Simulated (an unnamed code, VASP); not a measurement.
**Ta3Ti2N5 in VASP and in the unnamed code**

```
Ti Ta N
1.0
     2.93591    0.00000    0.00000
    -1.46796    2.54257    0.00000
     0.00000    0.00000   14.10428
Ti Ta N
2 3 5
Direct
  0.00000 0.00000 0.40525
  0.00000 0.00000 0.59475
  0.00000 0.00000 0.00000
  0.00000 0.00000 0.20615
  0.00000 0.00000 0.79385
  0.66667 0.33333 0.89765
  0.66667 0.33333 0.10235
  0.66667 0.33333 0.30460
  0.66667 0.33333 0.50000
  0.66667 0.33333 0.69540
```

Alike in both runs: functional PBE; k mesh 6 × 6 × 1; occupations gaussian, width 0.1 eV; collinear spin.

The unnamed code relaxed the structure, and its values are those at the end. VASP's run is a single point on that final structure, the one shown.

```csv
,VASP,unnamed code
version,VASP 6.6.1,unnamed code
potentials or method,"VASP PAW PBE potentials, release 64 (Ti_sv, Ta_pv, N)","scalar-relativistic, plane waves, PAW"
plane-wave cutoff (eV),600,420
valence electrons in the cell,82,88
```

|  | VASP | unnamed code | unnamed code less VASP |
| --- | --- | --- | --- |
| gap on the k mesh at the Fermi level (eV) | none | none | - |
| pressure (GPa) | 0.5 | 0.0 | -0.49 |
| rms of the force components (eV/Å) | 0.006 | 0.000 | -0.0055 |
| net moment per atom (μB) | 0.13 | 0.13 | 0.000 |
| size of the moment on the site where the two differ most (μB) | 0.46 | 0.35 | -0.112 |

Site moments also hang on the region over which each program counts them. A gap of «none» marks a metal or a gap that the smearing closes. VASP's potentials hold 82 valence electrons a cell and the unnamed code's 88, so a difference there can come from the potentials and not from the codes.

The k mesh is coarse, so the values compare programs but aren't converged. Neither program's run includes spin-orbit coupling.

Cost of the runs:

- unnamed code: 50 s of wall time on 1 thread of an Intel Xeon 6975P-C (Granite Rapids), started by `dft run input.yaml --threads 1 --pin off --max-ram 2560MiB --backend cpu --events-out ev --progress --plain --runs-dir out`.

Each time is that of a single run on a shared host, so it is rough. The unnamed code's time covers its whole relaxation, of 9 steps. The unnamed code was a development build.
